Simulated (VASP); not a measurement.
# TiSn2O6 (C2) in VASP: single point with r2SCAN

Aim: the single point of TiSn2O6 with r2SCAN.

Program: VASP 6.6.1. These are calculated values, not measurements. Logs are shortened: lines on timing, memory, paths and dates and some standing lists are left out, and cuts for length are marked.

## 1. The cell of the first run

It takes space group C2 (No. 5, monoclinic). Conventional cell: a = 9.929 Å, b = 5.499 Å, c = 6.316 Å, α = 90.00°, β = 91.26°, γ = 90.00°. Within 2.4 Å of Ti (site symmetry 2) lie 4 O at 1.82 Å. Within 2.6 Å of Sn (site symmetry 1) lie 4 O at 1.96 to 1.97 Å. Within 2.4 Å of O (site symmetry 1) lie 1 Ti at 1.82 Å and 1 Sn at 1.96 Å. O (site symmetry 1) has 1 Ti at 1.82 Å and 1 Sn at 1.96 Å within 2.4 Å. O (site symmetry 1) has 2 Sn at 1.97 Å within 2.6 Å.

## 2. Single point, r2SCAN

File POSCAR:

```
TiSn2O6
1.0
    4.9642510776     -2.7492885114     -0.0086759446
    4.9642510776      2.7492885114     -0.0086759446
   -0.1279205872      0.0000000000      6.3151405484
Ti Sn O
1 2 6
Direct
    0.4427109816      0.5572890184      0.0000000000
    0.0048113649      0.4586871587      0.3266731208
    0.5413128413      0.9951886351      0.6733268792
    0.3885809695      0.8802778643      0.8970869677
    0.7003520296      0.4253594172      0.2136938505
    0.9095909981      0.6817219037      0.5896936525
    0.3182780963      0.0904090019      0.4103063475
    0.1197221357      0.6114190305      0.1029130323
    0.5746405828      0.2996479704      0.7863061495
```

File INCAR.step1:

```
SYSTEM = TiSn2O6
PREC = Accurate
ENCUT = 520
ISMEAR = 0
SIGMA = 0.02
LREAL = .FALSE.
LASPH = .TRUE.
NELM = 60
NBANDS = 48
GGA = PE
ALGO = Normal
EDIFF = 1E-4
LWAVE = .TRUE.
LCHARG = .FALSE.
KPAR = 4
```

File INCAR.step2:

```
SYSTEM = TiSn2O6
PREC = Accurate
ENCUT = 520
EDIFF = 1E-7
ISMEAR = 0
SIGMA = 0.02
LREAL = .FALSE.
LASPH = .TRUE.
NELM = 60
ALGO = Normal
ISIF = 2
LWAVE = .FALSE.
LCHARG = .FALSE.
METAGGA = R2SCAN
LMIXTAU = .TRUE.
NBANDS = 48
ISTART = 1
KPAR = 4
```

File KPOINTS:

```
regular mesh
0
G
  6 6 4
  0 0 0
```

Potentials or basis: VASP PAW PBE potentials, release 64 (Ti_sv, Sn_d, O).

The run is started by

```console
cat potpaw_PBE.64/Ti_sv/POTCAR potpaw_PBE.64/Sn_d/POTCAR potpaw_PBE.64/O/POTCAR > POTCAR
cp INCAR.step1 INCAR
mpirun -np 4 vasp_std > vasp.out
cp INCAR.step2 INCAR
mpirun -np 4 vasp_std > vasp.out
```

OUTCAR:

```text
SYSTEM = TiSn2O6
   PREC = Accurate
   ENCUT = 520
   EDIFF = 1E-7
   ISMEAR = 0
   LREAL = .FALSE.
   LASPH = .TRUE.
   NELM = 60
   ISIF = 2
   METAGGA = R2SCAN
   ISTART = 1

 ion  position               nearest neighbor table
   1  0.443  0.557  0.000-   4 1.82   8 1.82   5 1.82   9 1.82
   2  0.005  0.459  0.327-   5 1.96   8 1.96   7 1.97   6 1.97   3 3.53   3 3.53
   3  0.541  0.995  0.673-   9 1.96   4 1.96   6 1.97   7 1.97   2 3.53   2 3.53
   4  0.389  0.880  0.897-   1 1.82   3 1.96
   5  0.700  0.425  0.214-   1 1.82   2 1.96
   6  0.910  0.682  0.590-   3 1.97   2 1.97
   7  0.318  0.090  0.410-   2 1.97   3 1.97
   8  0.120  0.611  0.103-   1 1.82   2 1.96
   9  0.575  0.300  0.786-   1 1.82   3 1.96

  LATTYP: Found a base centered monoclinic cell.
 ALAT       =     9.9285173180
 B/A-ratio  =     0.5538165314
 C/A-ratio  =     0.6361912664
 COS(beta)  =    -0.0219993123

  Lattice vectors:

 A1 = (   4.9642510776,  -2.7492885114,  -0.0086759446)
 A2 = (   4.9642510776,   2.7492885114,  -0.0086759446)
 A3 = (  -0.1279205872,   0.0000000000,   6.3151405484)

Analysis of symmetry for initial positions (statically):
=====================================================================
 Subroutine PRICEL returns:
 Original cell was already a primitive cell.

 Routine SETGRP: Setting up the symmetry group for a
 base centered monoclinic supercell.

 Subroutine GETGRP returns: Found  2 space group operations
 (whereof  2 operations were pure point group operations)
 out of a pool of  4 trial point group operations.

The static configuration has the point symmetry C_2 .

Analysis of symmetry for dynamics (positions and initial velocities):
=====================================================================
 Subroutine PRICEL returns:
 Original cell was already a primitive cell.

 Routine SETGRP: Setting up the symmetry group for a
 base centered monoclinic supercell.

 Subroutine GETGRP returns: Found  2 space group operations
 (whereof  2 operations were pure point group operations)
 out of a pool of  4 trial point group operations.

The dynamic configuration has the point symmetry C_2 .

 Subroutine INISYM returns: Found  2 space group operations
 (whereof  2 operations are pure point group operations),
 and found     1 'primitive' translations

----------------------------------------------------------------------------------------

                                     Primitive cell
[... 112 lines left out ...]
   ISYM   =      2    0-nonsym 1-usesym 2-fastsym
   POTIM  = 0.5000    time-step for ionic-motion
   TEBEG  =    0.0;   TEEND  =   0.0 temperature during run
   PSTRESS=    0.0 pullay stress
   NELECT =      76.0000    total number of electrons
   NUPDOWN=      -1.0000    fix difference up-down
   EMIN   =  10.00;   EMAX   =-10.00  energy-range for DOS
   EFERMI =   0.00;   METHOD = LEGACY
   ISMEAR =     0;   SIGMA  =   0.02  broadening in eV -4-tet -1-fermi 0-gaus
   EFERMI_NEDOS =   21; number of points for ismear=-14 and -15
   IALGO  =     38    algorithm
   IMIX   =      4    mixing-type and parameters
     AMIX     =   0.40;   BMIX     =  1.00
     AMIX_MAG =   1.60;   BMIX_MAG =  1.00
  volume/ion in A,a.u.               =      19.15       129.25
  Fermi-wavevector in a.u.,A,eV,Ry     =   1.246012  2.354621 21.123660  1.552545
  Thomas-Fermi vector in A             =   2.380208
   LORBIT       =      0    0 simple, 1 ext, 2 COOP (PROOUT), +10 PAW based schemes
   METAGGA = R2SCAN    functional components
   LHFCALC =     F    Hartree Fock is set to
   AEXX    =    0.0000 exact exchange contribution
   IVDW    =     0    specifies the selected vdW correction
   LEPSILON=     F    determine dielectric tensor
   LRPA    =     F    only Hartree local field effects (RPA)
 non-spin polarized calculation
 Gauss-broadening in eV      SIGMA  =   0.02
  energy-cutoff  :      520.00
  volume of cell :      172.37
 maximum number of plane-waves:      4669
   NGX = 21   NGY = 21   NGZ = 23

 number of electron      75.9999997 magnetization

 Free energy of the ion-electron system (eV)
  ---------------------------------------------------
  ext. energy  EPLUGINS =         0.00000000
  ---------------------------------------------------
  free energy    TOTEN  =      -116.39184241 eV

  energy without entropy =     -116.39184241  energy(sigma->0) =     -116.39184241

 E-fermi :  -0.2404     XC(G=0):  -8.8176

 val. band max:       -0.4588694240   @ k =  -0.1667   0.1667   0.0000
 cond. band min:       2.8536945992   @ k =   0.0000   0.0000   0.0000
 fundamental gap:      3.3125640232
 Fermi energy:        -0.2403709392

 k-point     1 :       0.0000    0.0000    0.0000
  band No.  band energies     occupation
      1     -57.7847      2.00000
      2     -33.0895      2.00000
      3     -33.0842      2.00000
      4     -33.0530      2.00000
      5     -21.2702      2.00000
      6     -21.0568      2.00000
[... 1213 lines left out ...]
     47       8.1177      0.00000
     48       8.6030      0.00000

 [... further k-points ...]

------------------------ aborting loop because EDIFF is reached ----------------------------------------

  FORCE on cell =-STRESS in cart. coord.  units (eV):
  Direction    XX          YY          ZZ          XY          YZ          ZX
  --------------------------------------------------------------------------------------
  -------------------------------------------------------------------------------------
  Total       -3.0781661     -3.1015683     -3.3175034      0.0000000      0.0000000     -0.1158301
  in kB      -28.6108617    -28.8283793    -30.8354481      0.0000000      0.0000000     -1.0766148
  external PRESSURE =     -29.4248964 kB  Pullay stress =       0.0000000 kB

 VOLUME and BASIS-vectors are now :
 -----------------------------------------------------------------------------
  energy-cutoff  :      520.00
  volume of cell :      172.37
      direct lattice vectors                 reciprocal lattice vectors
     4.964251078 -2.749288511 -0.008675945     0.100723693 -0.181865235  0.002040277
     4.964251078  2.749288511 -0.008675945     0.100723693  0.181865235  0.002040277
    -0.127920587  0.000000000  6.315140548     0.000276755  0.000000000  0.158355209

 POSITION                                       TOTAL-FORCE (eV/Angst)
 -----------------------------------------------------------------------------------
      4.96425      0.31501     -0.00868        -0.000000      0.020606      0.000000
      2.25913      1.24784      2.05897        -0.006119     -0.054019     -0.016756
      7.54145      1.24784      4.23882         0.006119     -0.054019      0.016756
      6.18418      1.35182      5.65422         0.158261     -0.097477     -0.195585
      5.56098     -0.75603      1.33974         0.244030     -0.028512      0.038548
      7.82424     -0.62648      3.71019        -0.175923      0.169705     -0.212870
      1.97634     -0.62648      2.58760         0.175923      0.169705      0.212870
      3.61640      1.35182      0.64357        -0.158261     -0.097477      0.195585
      4.23960     -0.75603      4.95805        -0.244030     -0.028512     -0.038548
 -----------------------------------------------------------------------------------
    total drift:                                0.000000     -0.004044     -0.000000

  FREE ENERGIE OF THE ION-ELECTRON SYSTEM (eV)
  ---------------------------------------------------
  free  energy   TOTEN  =      -116.3918424103 eV

  energy  without entropy=     -116.3918424103  energy(sigma->0) =     -116.39184241
```

OUTCAR.step1:

```text
SYSTEM = TiSn2O6
   PREC = Accurate
   ENCUT = 520
   ISMEAR = 0
   LREAL = .FALSE.
   LASPH = .TRUE.
   NELM = 60
[... 1474 lines left out ...]
      1.97634     -0.62648      2.58760        -0.023467     -0.023230     -0.032224
      3.61640      1.35182      0.64357        -0.032267      0.048270      0.003227
      4.23960     -0.75603      4.95805         0.009681     -0.024168     -0.037989
 -----------------------------------------------------------------------------------
    total drift:                                0.000000     -0.002612     -0.000000

  FREE ENERGIE OF THE ION-ELECTRON SYSTEM (eV)
  ---------------------------------------------------
  free  energy   TOTEN  =       -62.1480800144 eV

  energy  without entropy=      -62.1480800144  energy(sigma->0) =      -62.14808001
```

OSZICAR.step1:

```text
N       E                     dE             d eps       ncg     rms          rms(c)
DAV:   1     0.108522601647E+04    0.10852E+04   -0.36820E+04  4944   0.199E+03
DAV:   2     0.131801969940E+03   -0.95342E+03   -0.90408E+03  5080   0.629E+02
DAV:   3    -0.627372797524E+02   -0.19454E+03   -0.19074E+03  6152   0.237E+02
DAV:   4    -0.770598220526E+02   -0.14323E+02   -0.14273E+02  6632   0.712E+01
DAV:   5    -0.777250898578E+02   -0.66527E+00   -0.66499E+00  6776   0.123E+01    0.297E+01
DAV:   6    -0.624239077733E+02    0.15301E+02   -0.71947E+01  6840   0.957E+01    0.115E+01
DAV:   7    -0.625247306503E+02   -0.10082E+00   -0.15771E+01  5896   0.294E+01    0.980E+00
DAV:   8    -0.621880055151E+02    0.33673E+00   -0.90819E-01  5264   0.869E+00    0.526E+00
DAV:   9    -0.621845553944E+02    0.34501E-02   -0.53116E-01  6832   0.653E+00    0.191E+00
DAV:  10    -0.621492956555E+02    0.35260E-01   -0.14039E-01  5864   0.337E+00    0.657E-01
DAV:  11    -0.621474508605E+02    0.18448E-02   -0.22057E-02  6736   0.108E+00    0.252E-01
DAV:  12    -0.621481730391E+02   -0.72218E-03   -0.41455E-03  6744   0.637E-01    0.119E-01
DAV:  13    -0.621480307587E+02    0.14228E-03   -0.18713E-03  6144   0.370E-01    0.560E-02
DAV:  14    -0.621480800144E+02   -0.49256E-04   -0.34505E-04  4464   0.156E-01
   1 F= -.62148080E+02 E0= -.62148080E+02  d E =-.317309E-75
```

It took 8.5 min on 4 MPI ranks of Intel Xeon Platinum 8259CL at 2.50GHz (Skylake/Cascade Lake), shared host; peak memory 0.53 GiB.

Results:

* Free energy: -116.3918 eV
* Pressure: -2.9 GPa
* Largest force: 0.324 eV/Å
* Band gap on the k mesh: 3.31 eV (least direct gap 3.36 eV)

Forces in eV/Å, atoms in the order of the input:
```
Ti   0.000  0.021  0.000
Sn  -0.006 -0.054 -0.017
Sn   0.006 -0.054  0.017
O    0.158 -0.097 -0.196
O    0.244 -0.029  0.039
O   -0.176  0.170 -0.213
O    0.176  0.170  0.213
O   -0.158 -0.097  0.196
O   -0.244 -0.029 -0.039
```

Caveat: the PAW data sets were made with another functional, which shifts forces and pressure a little; spin-orbit coupling is left out, which moves the levels of the heavy elements.
